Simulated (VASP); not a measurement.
Here is a VASP 6.6.1 calculation.

The input INCAR:

```
SYSTEM = ZrC3
ALGO     = Normal         ! electronic algorithm
EDIFF    = 1E-6           ! SCF threshold, eV
ENCUT    = 600            ! plane-wave cutoff, eV
GGA      = PE             ! functional
GGA_COMPAT= .False.      
ISIF     = 2              ! what is computed and relaxed
ISMEAR   = 0              ! smearing method
LASPH    = .True.         ! aspherical terms in the spheres
LCHARG   = .True.         ! write CHGCAR
LELF     = .True.         ! ELF
LREAL    = .False.        ! projectors in reciprocal space
LVHAR    = .True.       
LWAVE    = .False.        ! write WAVECAR
NBANDS   = 20             ! bands
NELM     = 120            ! most SCF steps
PREC     = Accurate       ! precision mode
SIGMA    = 0.1            ! smearing width, eV
```

KPOINTS

```
k-points
0
Gamma
  6 6 6
  0 0 0
```

The input POSCAR:

```
ZrC3
1.0
    0.0000000000      2.8126576985      2.8126576985
    2.8126576985      0.0000000000      2.8126576985
    2.8126576985      2.8126576985      0.0000000000
Zr C
1 3
Direct
    0.0000000000      0.0000000000      0.0000000000
    0.5000000000      0.5000000000      0.5000000000
    0.2500000000      0.2500000000      0.2500000000
    0.7500000000      0.7500000000      0.7500000000
```

Potentials or basis: VASP PAW PBE potentials, release 64 (Zr_sv, C).

Launch:

```sh
$ cat potpaw_PBE.64/Zr_sv/POTCAR potpaw_PBE.64/C/POTCAR > POTCAR
$ mpirun -np 1 vasp_std > vasp.out
```

**Question.** What does it give for the band gap on the k mesh?

**Answer.** Zero (bands 12 and 13 overlap by 2.24 eV).

**Question.** What does it give for the pressure?

**Answer.** -13.3 GPa.

Caveat: the cell stands under tension.

Run time: the PBE single point behind this (4 atoms in its input) took 32 s on one MPI rank of Intel Xeon 8259CL. The host was shared with other jobs, which can slow a run.
